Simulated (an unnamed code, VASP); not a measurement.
# Two plane-wave programs on MnO2

```
Mn O
1.0
     2.67373    0.00000    0.00000
    -1.33686    2.31552    0.00000
     0.00000    0.00000    4.30684
Mn O
1 2
Direct
  0.00000 0.00000 0.50000
  0.66667 0.33333 0.29371
  0.33333 0.66667 0.70629
```

Change from the starting cell: volume scaled by 0.82, start moments a quarter as large, PAW files.

Alike in both runs: task single point; functional LDA; k mesh 11 × 11 × 6; occupations fermi-dirac, width 0.03 eV; collinear spin.

```csv
,VASP,unnamed code
version,VASP 6.6.1,unnamed code
potentials or method,"VASP PAW LDA potentials, release 64 (Mn_pv, O)","PAW with the unnamed code's default frozen-core files, scalar-relativistic"
plane-wave cutoff (eV),520,420
valence electrons in the cell,25,27
```

The unnamed code gave:

- pressure (GPa): 48.3
- traceless stress, the component that is largest in VASP (GPa): -14.43
- rms of the force components (eV/Å): 1.473
- net moment per atom (μB): 0.97
- size of the moment on the site where the two differ most (μB): 2.18

Question: Estimate VASP's values.

Answer: Pressure (GPa): 37.8; traceless stress, the component that is largest in VASP (GPa): -7.49; rms of the force components (eV/Å): 1.371; net moment per atom (μB): 0.00; size of the moment on the site where the two differ most (μB): 0.00.

The net moments are unlike, so the other rows may belong to different states. LDA's correlation is that of Perdew and Zunger in VASP and of Perdew and Wang (1992) in the unnamed code. Site moments also hang on the region over which each program counts them. Atom by atom the forces differ by 0.101 eV/Å (rms over components). The pressures are high and differ by over a tenth, so treat them with care. VASP's potentials hold 25 valence electrons a cell and the unnamed code's 27, so a difference there can come from the potentials and not from the codes.

Run times:

|  | VASP | unnamed code |
| --- | --- | --- |
| wall time | not given | 3.3 s |
| run on | 1 core | 2 threads |
| processor | AMD EPYC 9R45 (Zen 5) | Intel Xeon 6975P-C (Granite Rapids) |
| launch command | `mpirun -np 1 vasp_std > vasp.out` | `dft run input.yaml --threads 2 --pin off --max-ram 6144MiB --backend cpu --events-out ev --progress --plain --runs-dir out` |

Each run was timed once on a shared host, so it is rough. A run may also have computed things that aren't shown. The unnamed code was a development build.
